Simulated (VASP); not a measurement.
Wanted: the native input for a VASP 6.6.1 run.

```
Task                   : single point
Functional             : r2SCAN
Potentials or basis    : VASP PAW PBE potentials, release 64 (Cd, S)
Cutoff                 : 550 eV
k mesh                 : 9 × 9 × 4
Occupations            : gaussian, width 0.02 eV
Spin                   : no spin polarisation
Dipole correction      : no
Further INCAR settings : ALGO = Normal; EDIFF = 1e-06; NBANDS = 26
```

CdS:

```
CELL_PARAMETERS angstrom
4.12419 0.00000 0.00000
-2.06209 3.57165 0.00000
0.00000 0.00000 6.70866
ATOMIC_POSITIONS crystal
Cd 0.33333 0.66667 0.00018
Cd 0.66667 0.33333 0.50018
S 0.33333 0.66667 0.37682
S 0.66667 0.33333 0.87682
```

One way to write it, as run:

POSCAR

```
CdS
1.0
    4.1241894998      0.0000000000      0.0000000000
   -2.0620947499      3.5716528769      0.0000000000
    0.0000000000      0.0000000000      6.7086627411
Cd S
2 2
Direct
    0.3333333333      0.6666666667      0.0001788837
    0.6666666667      0.3333333333      0.5001788837
    0.3333333333      0.6666666667      0.3768211163
    0.6666666667      0.3333333333      0.8768211163
```

INCAR.step1

```
SYSTEM = CdS
PREC = Accurate
ENCUT = 550
ISMEAR = 0
SIGMA = 0.02
LREAL = .False.
LASPH = .True.
NELM = 120
NBANDS = 26
GGA = PE
ALGO = Normal
EDIFF = 1E-5
LWAVE = .True.
LCHARG = .False.
GGA_COMPAT = .False.
```

INCAR.step2

```
SYSTEM = CdS
PREC = Accurate
ENCUT = 550
EDIFF = 1E-6
ISMEAR = 0
SIGMA = 0.02
LREAL = .False.
LASPH = .True.
NELM = 120
ALGO = Normal
ISIF = 2
LWAVE = .False.
LCHARG = .False.
METAGGA = R2SCAN
LMIXTAU = .True.
NBANDS = 26
ISTART = 1
GGA_COMPAT = .False.
```

KPOINTS

```
Automatic mesh
0
Gamma
  9 9 4
  0 0 0
```

Potentials or basis: VASP PAW PBE potentials, release 64 (Cd, S).

Command:

```sh
$ cat potpaw_PBE.64/Cd/POTCAR potpaw_PBE.64/S/POTCAR > POTCAR
$ cp INCAR.step1 INCAR
$ mpirun -np 1 vasp_std > vasp.out
$ cp INCAR.step2 INCAR
$ mpirun -np 1 vasp_std > vasp.out
```

It gave:

```yaml
Pressure: 2.1 GPa
Band_gap_on_the_k_mesh: 1.69 eV
```

Caveat: the PAW data sets were made with another functional, which shifts forces and pressure a little.

Run time: 9.2 min on 1 thread of Intel Xeon 8259CL, on a shared host, peak memory 0.29 GiB.
